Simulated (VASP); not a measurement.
# ZnSe in VASP: notebook

Runs on ZnSe. Level: PBE+D3(BJ). Tasks: single point.

All numbers are computed with VASP 6.6.1; they aren't measurements. Logs are shortened: lines on timing, memory, paths and dates and some standing lists are left out, and cuts for length are marked.

**1. The cell of the first run**

The cell holds a slab with vacuum, 4 atoms: a = 4.065 Å, b = 4.065 Å, c = 18.012 Å, α = 90.00°, β = 90.00°, γ = 120.00°.

**2. Single point, PBE+D3(BJ)**

Input file INCAR:

```
PREC = Accurate
ENCUT = 400
EDIFF = 1E-6
ISMEAR = 0
SIGMA = 0.05
LREAL = False
LASPH = True
NELM = 120
ALGO = Normal
ISIF = 2
LWAVE = False
LCHARG = True
LDIPOL = True
IDIPOL = 3
DIPOL = 0.5 0.5 0.365
GGA = PE
IVDW = 12
LELF = True
LVHAR = True
LVACPOTAV = True
NBANDS = 26
GGA_COMPAT = False
NELMDL = -8
```

Input file KPOINTS:

```
Automatic mesh
0
Gamma
  9 9 1
```

Input file POSCAR:

```
ZnSe
1.0
    4.0653987105      0.0000000000      0.0000000000
   -2.0326993553      3.5207385598      0.0000000000
    0.0000000000      0.0000000000     18.0124956059
Zn Se
2 2
Direct
    0.3333333333      0.6666666667      0.2640526836
    0.6666666667      0.3333333333      0.4792503934
    0.6666666667      0.3333333333      0.2498265703
    0.3333333333      0.6666666667      0.4650242802
```

Potentials or basis: VASP PAW PBE potentials, release 64 (Zn, Se).

The run is started by

```console
> cat potpaw_PBE.64/Zn/POTCAR potpaw_PBE.64/Se/POTCAR > POTCAR
> mpirun -np 1 vasp_std > vasp.out
```

OUTCAR:

```text
PREC = Accurate
   ENCUT = 400
   EDIFF = 1E-6
   ISMEAR = 0
   LREAL = False
   LASPH = True
   NELM = 120
   ISIF = 2
   GGA = PE
   IVDW = 12
   NELMDL = -8
 IVDW          = 12

 ion  position               nearest neighbor table
   1  0.333  0.667  0.264-   3 2.36   3 2.36   3 2.36
   2  0.667  0.333  0.479-   4 2.36   4 2.36   4 2.36
   3  0.667  0.333  0.250-   1 2.36   1 2.36   1 2.36
   4  0.333  0.667  0.465-   2 2.36   2 2.36   2 2.36

  LATTYP: Found a hexagonal cell.
 ALAT       =     4.0653987105
 C/A-ratio  =     4.4306836521

  Lattice vectors:

 A1 = (   4.0653987105,   0.0000000000,   0.0000000000)
 A2 = (  -2.0326993553,   3.5207385598,   0.0000000000)
 A3 = (   0.0000000000,   0.0000000000,  18.0124956059)

Analysis of symmetry for initial positions (statically):
=====================================================================
 Subroutine PRICEL returns:
 Original cell was already a primitive cell.

 Routine SETGRP: Setting up the symmetry group for a
 hexagonal supercell.

 Subroutine GETGRP returns: Found  6 space group operations
 (whereof  6 operations were pure point group operations)
 out of a pool of 24 trial point group operations.

The static configuration has the point symmetry C_3v.

Analysis of symmetry for dynamics (positions and initial velocities):
=====================================================================
 Subroutine PRICEL returns:
 Original cell was already a primitive cell.

 Routine SETGRP: Setting up the symmetry group for a
 hexagonal supercell.

 Subroutine GETGRP returns: Found  6 space group operations
 (whereof  6 operations were pure point group operations)
 out of a pool of 24 trial point group operations.

The dynamic configuration has the point symmetry C_3v.

 Subroutine INISYM returns: Found  6 space group operations
 (whereof  6 operations are pure point group operations),
 and found     1 'primitive' translations

----------------------------------------------------------------------------------------

                                     Primitive cell

  volume of cell :     257.8166

  direct lattice vectors                    reciprocal lattice vectors
     4.065398711  0.000000000  0.000000000     0.245978334  0.142015657  0.000000000
    -2.032699355  3.520738560  0.000000000     0.000000000  0.284031314  0.000000000
     0.000000000  0.000000000 18.012495606     0.000000000  0.000000000  0.055517016

  length of vectors
     4.065398711  4.065398711 18.012495606     0.284031314  0.284031314  0.055517016

  position of ions in fractional coordinates (direct lattice)
     0.333333333  0.666666667  0.264052684
     0.666666667  0.333333333  0.479250393
     0.666666667  0.333333333  0.249826570
     0.333333333  0.666666667  0.465024280

  ion indices of the primitive-cell ions
   primitive index   ion index
                 1           1
                 2           2
                 3           3
                 4           4

----------------------------------------------------------------------------------------

 KPOINTS: Automatic mesh

Automatic generation of k-mesh.
 Grid dimensions read from file:
 generate k-points for:    9    9    1

 Generating k-lattice:

  Cartesian coordinates                     Fractional coordinates (reciprocal lattice)
     0.027330926  0.015779517  0.000000000     0.111111111  0.000000000  0.000000000
     0.000000000  0.031559035  0.000000000     0.000000000  0.111111111  0.000000000
     0.000000000  0.000000000  0.055517016     0.000000000  0.000000000  1.000000000

  Length of vectors
     0.031559035  0.031559035  0.055517016

  Shift w.r.t. Gamma in fractional coordinates (k-lattice)
     0.000000000  0.000000000  0.000000000

 Subroutine IBZKPT returns following result:
 ===========================================

 Found     12 irreducible k-points:

 Following reciprocal coordinates:
            Coordinates               Weight
  0.000000  0.000000  0.000000      1.000000
  0.111111 -0.000000  0.000000      6.000000
  0.222222  0.000000  0.000000      6.000000
  0.333333 -0.000000  0.000000      6.000000
  0.444444  0.000000  0.000000      6.000000
  0.111111  0.111111  0.000000      6.000000
  0.222222  0.111111  0.000000     12.000000
  0.333333  0.111111  0.000000     12.000000
  0.444444  0.111111  0.000000      6.000000
  0.222222  0.222222  0.000000      6.000000
  0.333333  0.222222  0.000000     12.000000
  0.333333  0.333333  0.000000      2.000000
   k-points           NKPTS =     12   k-points in BZ     NKDIM =     12   number of bands    NBANDS=     26
   number of dos      NEDOS =    301   number of ions     NIONS =      4
   total plane-waves  NPLWV =  94080
   dimension x,y,z NGX =    28 NGY =   28 NGZ =  120
   dimension x,y,z NGXF=    56 NGYF=   56 NGZF=  240
   ions per type =               2   2
   NGX,Y,Z   is equivalent  to a cutoff of  11.45, 11.45, 11.08 a.u.
   NGXF,Y,Z  is equivalent  to a cutoff of  22.90, 22.90, 22.15 a.u.
 SYSTEM =  unknown system
   PREC   = accura    normal or accurate (medium, high low for compatibility)
   ISTART =      0    job   : 0-new  1-cont  2-samecut
   ICHARG =      2    charge: 1-file 2-atom 10-const
   ISPIN  =      1    spin polarized calculation?
   LNONCOLLINEAR =      F non collinear calculations
   LSORBIT =      F    spin-orbit coupling
   LASPH  =      T    aspherical Exc in radial PAW
   ENCUT  =  400.0 eV  29.40 Ry    5.42 a.u.   6.63  6.63 29.37*2*pi/ulx,y,z
   NELM   =    120;   NELMIN=  2; NELMDL= -8     # of ELM steps
   EDIFF  = 0.1E-05   stopping-criterion for ELM
   LREAL  =      F    real-space projection
   EDIFFG = 0.1E-04   stopping-criterion for IOM
   NSW    =      0    number of steps for IOM
   IBRION =     -1    ionic relax: 0-MD 1-quasi-New 2-CG
   NFREE  =      0    steps in history (QN), initial steepest desc. (CG)
   ISIF   =      2    stress and relaxation
   ISYM   =      2    0-nonsym 1-usesym 2-fastsym
   POTIM  = 0.5000    time-step for ionic-motion
   TEBEG  =    0.0;   TEEND  =   0.0 temperature during run
   PSTRESS=    0.0 pullay stress
   NELECT =      36.0000    total number of electrons
   NUPDOWN=      -1.0000    fix difference up-down
   EMIN   =  10.00;   EMAX   =-10.00  energy-range for DOS
   EFERMI =   0.00;   METHOD = LEGACY
   ISMEAR =     0;   SIGMA  =   0.05  broadening in eV -4-tet -1-fermi 0-gaus
   EFERMI_NEDOS =   21; number of points for ismear=-14 and -15
   IALGO  =     38    algorithm
   IMIX   =      4    mixing-type and parameters
     AMIX     =   0.40;   BMIX     =  1.00
     AMIX_MAG =   1.60;   BMIX_MAG =  1.00
  volume/ion in A,a.u.               =      64.45       434.96
  Fermi-wavevector in a.u.,A,eV,Ry     =   0.849321  1.604985  9.814519  0.721347
  Thomas-Fermi vector in A             =   1.965124
   LORBIT       =      0    0 simple, 1 ext, 2 COOP (PROOUT), +10 PAW based schemes
   GGA     = PE    functional components
   LHFCALC =     F    Hartree Fock is set to
   AEXX    =    0.0000 exact exchange contribution
   IVDW    =    12    specifies the selected vdW correction
   LEPSILON=     F    determine dielectric tensor
   LRPA    =     F    only Hartree local field effects (RPA)
 non-spin polarized calculation
 Gauss-broadening in eV      SIGMA  =   0.05
  energy-cutoff  :      400.00
  volume of cell :      257.82
 maximum number of plane-waves:      4763
 NGX is ok and might be reduce to    28
   NGX = 13   NGY = 13   NGZ = 59

 number of electron      35.9999984 magnetization

 dipolmoment           0.000000      0.000000     -0.105068 electrons x Angstroem

 Free energy of the ion-electron system (eV)
  ---------------------------------------------------
  ext. energy  EPLUGINS =         0.00000000
  ---------------------------------------------------
  free energy    TOTEN  =       -11.14473395 eV

  energy without entropy =      -11.14473395  energy(sigma->0) =      -11.14473395

 E-fermi :  -2.7831     XC(G=0):  -4.0788

 val. band max:       -3.0501838142   @ k =   0.0000   0.0000   0.0000
 cond. band min:      -1.8427262995   @ k =   0.0000   0.0000   0.0000
 fundamental gap:      1.2074575147
 Fermi energy:        -2.7830851077

 k-point     1 :       0.0000    0.0000    0.0000
  band No.  band energies     occupation
      1     -16.0644      2.00000
      2     -15.2793      2.00000
      3     -10.1354      2.00000
      4     -10.1354      2.00000
      5      -9.6911      2.00000
      6      -9.6911      2.00000
[... 18 lines left out ...]
     25       2.9503      0.00000
     26       3.5935      0.00000

 k-point     2 :       0.1111   -0.0000    0.0000
  band No.  band energies     occupation
      1     -16.0027      2.00000
      2     -15.2178      2.00000
      3     -10.1333      2.00000
      4     -10.1090      2.00000
      5      -9.7061      2.00000
      6      -9.6922      2.00000
[... 18 lines left out ...]
     25       3.2498      0.00000
     26       3.3864      0.00000

 k-point     3 :       0.2222    0.0000    0.0000
  band No.  band energies     occupation
      1     -15.8388      2.00000
      2     -15.0545      2.00000
      3     -10.1132      2.00000
      4     -10.0392      2.00000
      5      -9.7383      2.00000
      6      -9.6946      2.00000
[... 18 lines left out ...]
     25       3.3286      0.00000
     26       3.8556      0.00000

 k-point     4 :       0.3333   -0.0000    0.0000
  band No.  band energies     occupation
      1     -15.6365      2.00000
      2     -14.8531      2.00000
      3     -10.0489      2.00000
      4      -9.9544      2.00000
      5      -9.7682      2.00000
      6      -9.6963      2.00000
[... 18 lines left out ...]
     25       4.0879      0.00000
     26       4.6244      0.00000

 k-point     5 :       0.4444    0.0000    0.0000
  band No.  band energies     occupation
      1     -15.4936      2.00000
      2     -14.7110      2.00000
      3      -9.9630      2.00000
      4      -9.8961      2.00000
      5      -9.7797      2.00000
      6      -9.6961      2.00000
[... 18 lines left out ...]
     25       4.8655      0.00000
     26       4.9962      0.00000

 k-point     6 :       0.1111    0.1111    0.0000
  band No.  band energies     occupation
      1     -15.8897      2.00000
      2     -15.1052      2.00000
      3     -10.1241      2.00000
      4     -10.0585      2.00000
      5      -9.7286      2.00000
      6      -9.6946      2.00000
[... 18 lines left out ...]
     25       3.2276      0.00000
     26       3.4023      0.00000

 k-point     7 :       0.2222    0.1111    0.0000
  band No.  band energies     occupation
      1     -15.7051      2.00000
      2     -14.9214      2.00000
      3     -10.0857      2.00000
      4      -9.9740      2.00000
      5      -9.7579      2.00000
      6      -9.6980      2.00000
[... 18 lines left out ...]
     25       3.5000      0.00000
     26       4.0433      0.00000

 k-point     8 :       0.3333    0.1111    0.0000
  band No.  band energies     occupation
      1     -15.5293      2.00000
      2     -14.7465      2.00000
      3     -10.0086      2.00000
      4      -9.8951      2.00000
      5      -9.7776      2.00000
      6      -9.7004      2.00000
[... 18 lines left out ...]
     25       4.4047      0.00000
     26       4.6193      0.00000

 k-point     9 :       0.4444    0.1111    0.0000
  band No.  band energies     occupation
      1     -15.4559      2.00000
      2     -14.6736      2.00000
      3      -9.9593      2.00000
      4      -9.8665      2.00000
      5      -9.7802      2.00000
      6      -9.7019      2.00000
[... 18 lines left out ...]
     25       4.6740      0.00000
     26       5.1854      0.00000

 k-point    10 :       0.2222    0.2222    0.0000
  band No.  band energies     occupation
      1     -15.5441      2.00000
      2     -14.7612      2.00000
      3     -10.0325      2.00000
      4      -9.8899      2.00000
      5      -9.7754      2.00000
      6      -9.7044      2.00000
[... 18 lines left out ...]
     25       3.6698      0.00000
     26       4.3173      0.00000

 k-point    11 :       0.3333    0.2222    0.0000
  band No.  band energies     occupation
      1     -15.4331      2.00000
      2     -14.6509      2.00000
      3      -9.9695      2.00000
      4      -9.8483      2.00000
      5      -9.7823      2.00000
      6      -9.7127      2.00000
[... 18 lines left out ...]
     25       4.5505      0.00000
     26       4.8045      0.00000

 k-point    12 :       0.3333    0.3333    0.0000
  band No.  band energies     occupation
      1     -15.3947      2.00000
      2     -14.6127      2.00000
      3      -9.9454      2.00000
      4      -9.8430      2.00000
      5      -9.7830      2.00000
      6      -9.7218      2.00000
[... 18 lines left out ...]
     25       4.7491      0.00000
     26       5.1893      0.00000

------------------------ aborting loop because EDIFF is reached ----------------------------------------

 Edisp (eV)   -0.76485

 E8    (eV) :    -0.3300

  FORCE on cell =-STRESS in cart. coord.  units (eV):
  Direction    XX          YY          ZZ          XY          YZ          ZX
  --------------------------------------------------------------------------------------
  -------------------------------------------------------------------------------------
  Total       0.16291     0.16291    -0.89624    -0.00000     0.00000    -0.00000
  in kB       1.01238     1.01238    -5.56961    -0.00000     0.00000    -0.00000
  external pressure =       -1.18 kB  Pullay stress =        0.00 kB

 VOLUME and BASIS-vectors are now :
 -----------------------------------------------------------------------------
  energy-cutoff  :      400.00
  volume of cell :      257.82
      direct lattice vectors                 reciprocal lattice vectors
     4.065398711  0.000000000  0.000000000     0.245978334  0.142015657  0.000000000
    -2.032699355  3.520738560  0.000000000     0.000000000  0.284031314  0.000000000
     0.000000000  0.000000000 18.012495606     0.000000000  0.000000000  0.055517016

 POSITION                                       TOTAL-FORCE (eV/Angst)
 -----------------------------------------------------------------------------------
     -0.00000      2.34716      4.75625        -0.000000      0.000000      0.188287
      2.03270      1.17358      8.63250         0.000000      0.000000     -0.127580
      2.03270      1.17358      4.50000         0.000000      0.000000      0.011672
     -0.00000      2.34716      8.37625         0.000000      0.000000     -0.072379
 -----------------------------------------------------------------------------------
    total drift:                               -0.000001      0.000002      0.001241

  FREE ENERGIE OF THE ION-ELECTRON SYSTEM (eV)
  ---------------------------------------------------
  free  energy   TOTEN  =       -11.9095811767 eV

  energy  without entropy=      -11.9095811767  energy(sigma->0) =      -11.90958118

 vacuum level on the upper side and lower side of the slab         1.792         3.120
```

It took 74 s on 1 thread of Intel Xeon Platinum 8559C (Emerald Rapids), shared host; peak memory 0.32 GiB.

What came out:

| Item | Value |
| --- | --- |
| Free energy | -11.9096 eV |
| Largest force | 0.188 eV/Å |
| Band gap on the k mesh | 1.21 eV |
| Dispersion energy per atom | -0.191 eV |

Forces in eV/Å, atoms in the order of the input:
```
Zn   0.000  0.000  0.188
Zn   0.000  0.000 -0.128
Se   0.000  0.000  0.012
Se   0.000  0.000 -0.072
```

**3. Single point, PBE+D3(BJ)**

Input file INCAR:

```
ALGO = Normal
DIPOL = 0.5 0.5 0.379
EDIFF = 1E-6
ENCUT = 400
GGA = PE
GGA_COMPAT = False
IDIPOL = 3
ISIF = 2
ISMEAR = 0
IVDW = 12
LASPH = True
LCHARG = False
LDIPOL = True
LREAL = False
LWAVE = False
NBANDS = 26
NELM = 120
NELMDL = -8
PREC = Accurate
SIGMA = 0.05
```

Input file KPOINTS:

```
k-points
0
Gamma
  9 9 1
```

Input file POSCAR:

```
ZnSe
1.0
    4.0653987105      0.0000000000      0.0000000000
   -2.0326993553      3.5207385598      0.0000000000
    0.0000000000      0.0000000000     18.0124956059
Zn Se
2 2
Direct
    0.3333333333      0.6666666667      0.2640526836
    0.6666666667      0.3333333333      0.5086744117
    0.6666666667      0.3333333333      0.2498265703
    0.3333333333      0.6666666667      0.4944482984
```

Potentials or basis: VASP PAW PBE potentials, release 64 (Zn, Se).

The run is started by

```console
> cat potpaw_PBE.64/Zn/POTCAR potpaw_PBE.64/Se/POTCAR > POTCAR
> mpirun -np 1 vasp_std > vasp.out
```

Run time: 70 s. Hardware: 1 thread of Intel Xeon Platinum 8559C (Emerald Rapids), shared host; peak memory 0.32 GiB.

It converged, with:

```
Free energy                : -11.8150 eV
Largest force              : 0.114 eV/Å
Band gap on the k mesh     : 1.26 eV
Dispersion energy per atom : -0.174 eV
```

Forces on the atoms (eV/Å):
```
Zn   0.000  0.000  0.114
Zn   0.000  0.000 -0.071
Se   0.000  0.000  0.038
Se   0.000  0.000 -0.081
```

Levels at points of the mesh, in eV from the valence-band top:
| k point | band 15 | band 16 | band 17 | band 18 | band 19 | band 20 | band 21 | band 22 |
| --- | --- | --- | --- | --- | --- | --- | --- | --- |
| (0.00, 0.00, 0.00) | -0.64 | -0.64 | 0.00 | 0.00 | 1.26 | 1.93 | 4.35 | 5.60 |
